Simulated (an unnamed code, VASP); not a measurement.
One calculation of Sn2HO2, two programs

```
CELL_PARAMETERS angstrom
3.82016 0.00000 0.00000
0.00000 3.82016 0.00000
0.00000 0.00000 19.46304
ATOMIC_POSITIONS crystal
Sn 0.75000 0.25000 0.20552
Sn 0.25000 0.75000 0.32693
O 0.25000 0.25000 0.26622
O 0.75000 0.75000 0.26622
H 0.25000 0.87500 0.43996
```

Alike in both runs: task single point; functional PBE; dispersion D3(BJ); k mesh 7 × 7 × 1; occupations gaussian, width 0.05 eV; collinear spin.

```csv
,VASP,unnamed code
version,VASP 6.6.1,unnamed code
potentials or method,"VASP PAW PBE potentials, release 64 (Sn_d, O, H)","scalar-relativistic, plane waves, PAW"
plane-wave cutoff (eV),520,420
valence electrons in the cell,41,41
```

|  | VASP | unnamed code | unnamed code less VASP |
| --- | --- | --- | --- |
| gap on the k mesh at the Fermi level (eV) | 0.39 | 0.40 | +0.011 |
| least direct gap on the mesh (eV) | 0.96 | 0.96 | +0.007 |
| rms of the force components (eV/Å) | 0.138 | 0.126 | -0.0120 |
| net moment per atom (μB) | 0.20 | 0.20 | 0.000 |
| size of the moment on the site where the two differ most (μB) | 0.26 | 0.47 | +0.217 |

Site moments also hang on the region over which each program counts them.

Run times:

|  | VASP | unnamed code |
| --- | --- | --- |
| wall time | not given | 39 s |
| run on | 1 core | 1 thread |
| processor | Intel Xeon 6975P-C (Granite Rapids) | Arm Neoverse V1 |
| launch command | `mpirun -np 1 vasp_std > vasp.out` | `dft run input.yaml --threads 1 --pin off --max-ram 3072MiB --backend cpu --events-out ev --progress --plain --runs-dir out` |

Each run was timed once on a host shared with other jobs, which can slow it. A time includes anything else that the run computed. The unnamed code was a development build.
